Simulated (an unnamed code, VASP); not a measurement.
**PtSe2 in VASP and in the unnamed code**

The input POSCAR:

```
PtSe2
1.0
    3.7027862523      0.0000000000      0.0000000000
   -1.8513931261      3.2067069593      0.0000000000
    0.0000000000      0.0000000000     30.0620632936
Pt Se
1 2
Direct
    0.0000000000      0.0000000000      0.2993806484
    0.3333333333      0.6666666667      0.3432360092
    0.6666666667      0.3333333333      0.2555252876
```

The input INCAR.step1:

```
SYSTEM = PtSe2
ALGO = Normal ; DIPOL = 0.5 0.5 0.299
EDIFF = 1E-5 ; ENCUT = 520
GGA = PE ; IDIPOL = 3
ISIF = 2 ; ISMEAR = 0
LASPH = .TRUE. ; LCHARG = .FALSE.
LDIPOL = .TRUE. ; LREAL = .FALSE.
LWAVE = .TRUE. ; NBANDS = 18
NELM = 60 ; PREC = Accurate
SIGMA = 0.01
```

File INCAR.step2:

```
SYSTEM = PtSe2
AEXX = 0.25 ; ALGO = Normal
DIPOL = 0.5 0.5 0.299 ; EDIFF = 1E-6
ENCUT = 520 ; GGA = PE
IDIPOL = 3 ; ISIF = 2
ISMEAR = 0 ; ISTART = 1
LASPH = .TRUE. ; LCHARG = .FALSE.
LDIPOL = .TRUE. ; LHFCALC = .TRUE.
LREAL = .FALSE. ; LWAVE = .FALSE.
NBANDS = 18 ; NELM = 60
PREC = Accurate ; PRECFOCK = Normal
SIGMA = 0.01
```

KPOINTS

```
k-points
0
G
  6 6 1
  0 0 0
```

Input for the unnamed code:

```yaml
crystal:
  lattice:
    - [3.7027862523, 0.0, 0.0]
    - [-1.8513931261, 3.2067069593, 0.0]
    - [0.0, 0.0, 30.0620632936]
  atoms:
    - { symbol: Pt, position: [0.0, 0.0, 0.2993806484] }
    - { symbol: Se, position: [0.3333333333, 0.6666666667, 0.3432360092] }
    - { symbol: Se, position: [0.6666666667, 0.3333333333, 0.2555252876] }
  periodic: [true, true, false]
kpoints:
  mp_grid: { grid: [6, 6, 1] }
  band_path:
    path:
      - [0.0, 0.0, 0.0]
      - [0.5, 0.0, 0.0]
      - [0.3333333333, 0.3333333333, 0.0]
      - [-0.083333, 0.041667, 0.0]
      - [0.0, 0.229167, 0.0]
      - [0.2, 0.0, 0.0]
    npoints: 1
hamiltonian:
  xc: pbe0
scf:
  occupations: { method: fixed }
  n_extra_bands: 4
output:
  forces: true
  stress: true
  eigenvalues: true
```

Alike in both runs: task single point; functional PBE0; k mesh 6 × 6 × 1; no spin polarisation.

|  | VASP | unnamed code |
| --- | --- | --- |
| version | VASP 6.6.1 | unnamed code |
| potentials or method | VASP PAW PBE potentials, release 64 (Pt, Se) | plane waves, PAW |
| plane-wave cutoff (eV) | 520 | 420 |
| occupations | gaussian, width 0.01 eV | fixed |
| valence electrons in the cell | 22 | 50 |

The unnamed code gave:

| Quantity | Value |
| --- | --- |
| gap on the k mesh at the Fermi level (eV) | 2.86 |
| rms of the force components (eV/Å) | 0.125 |

**Question.** Estimate VASP's values.

**Answer.** gap on the k mesh at the Fermi level (eV): 2.87; rms of the force components (eV/Å): 0.133.

Atom by atom the forces differ by 0.008 eV/Å (rms over components). VASP's potentials hold 22 valence electrons a cell and the unnamed code's 50, so a difference there can come from the potentials and not from the codes. The unnamed code's warnings: stress exchange threshold loose, stress scf threshold loose.

Spin-orbit coupling is off throughout.

Run times:

- unnamed code: 165 s of wall time on 4 threads of an Arm Neoverse V1, started by `dft run input.yaml --threads 4 --pin off --max-ram 7372MiB --backend cpu --events-out ev --progress --plain --runs-dir out`.

Each run was timed once on a shared host, so it is rough. A time includes anything else that the run computed. The unnamed code was a development build.
